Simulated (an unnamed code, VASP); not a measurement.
**Co: VASP beside the unnamed code**

File INCAR:

```
PREC = Accurate
ENCUT = 600
EDIFF = 1E-6
ISMEAR = -1
SIGMA = 0.05
LREAL = False
LASPH = True
NELM = 150
ALGO = Normal
ISIF = 3
LWAVE = False
LCHARG = False
ISPIN = 2
MAGMOM = 2 2
LORBIT = 11
LMAXMIX = 4
GGA = RP
IBRION = 2
NSW = 60
EDIFFG = -0.01
```

KPOINTS

```
Automatic mesh
0
Gamma
  12 12 7
```

Contents of POSCAR:

```
Co
1.0
    2.4873648738      0.0000000000      0.0000000000
   -1.2436824369      2.1541211692      0.0000000000
    0.0000000000      0.0000000000      4.0632895034
Co
2
Direct
    0.3333333333      0.6666666667      0.7401390000
    0.6666666667      0.3333333333      0.2598610000
```

input.yaml

```yaml
crystal:
  lattice:
    - [2.4873648738, 0.0, 0.0]
    - [-1.2436824369, 2.1541211692, 0.0]
    - [0.0, 0.0, 4.0632895034]
  atoms:
    - { symbol: Co, position: [0.3333333333, 0.6666666667, 0.740139], spin: 2.0 }
    - { symbol: Co, position: [0.6666666667, 0.3333333333, 0.259861], spin: 2.0 }
hamiltonian:
  xc: rpbe
  pseudopotentials: { kind: paw }
magnetization:
  spin_polarized: true
kpoints:
  mp_grid: { grid: [12, 12, 7] }
scf:
  occupations: { method: fermi_dirac, width: 0.05 }
output:
  forces: true
  stress: true
  eigenvalues: true
  write_density: true
  write_potential: true
  elf: true
  volumetric_format: npy
relax:
  f_tol: 0.01
  max_steps: 40
  cell: { stress_tol: 0.05 }
```

Alike in both runs: task relaxation of cell and atoms; functional RPBE; k mesh 12 × 12 × 7; occupations fermi-dirac, width 0.05 eV; collinear spin.

|  | VASP | unnamed code |
| --- | --- | --- |
| version | VASP 6.6.1 | unnamed code |
| potentials or method | VASP PAW PBE potentials, release 64 (Co) | unnamed-code PAW |
| plane-wave cutoff (eV) | 600 | 420 |
| valence electrons in the cell | 18 | 34 |

|  | VASP | unnamed code | unnamed code less VASP |
| --- | --- | --- | --- |
| gap on the k mesh at the Fermi level, each at its own relaxed structure (eV) | none | none | - |
| net moment per atom (μB) | 1.65 | 1.66 | +0.009 |
| size of the moment on the site where the two differ most (μB) | 1.68 | 1.75 | +0.067 |
| relaxed volume (Å³/atom) | 11.15 | 11.19 | +0.033 |
| relaxed length of the cell vector where the two differ most in proportion (Å) | 4.061 | 4.067 | +0.0061 |

VASP's potentials were made for PBE, not for RPBE. Site moments also hang on the region over which each program counts them. A gap of «none» marks a metal or a gap that the smearing closes. VASP's potentials hold 18 valence electrons a cell and the unnamed code's 34, so a difference there can come from the potentials and not from the codes.

Noted on the unnamed code's run: the plane-wave basis is chosen anew once the cell has moved, so the energies of steps on either side of that aren't comparable.

How long it took:

|  | VASP | unnamed code |
| --- | --- | --- |
| wall time | not given | 53 s |
| run on | 1 core | 2 threads |
| processor | Intel Xeon 6975P-C | Intel Xeon at 2.5 GHz (Skylake/Cascade Lake) |
| launch command | `mpirun -np 1 vasp_std > vasp.out` | `dft run input.yaml --threads 2 --pin off --max-ram 5632MiB --backend cpu --events-out ev --progress --plain --runs-dir out` |

Each time is that of a single run on a host shared with other jobs, which can slow it. The unnamed code's time covers its whole relaxation, of 6 steps. The unnamed code was a development build. These times show the scale of the cost.
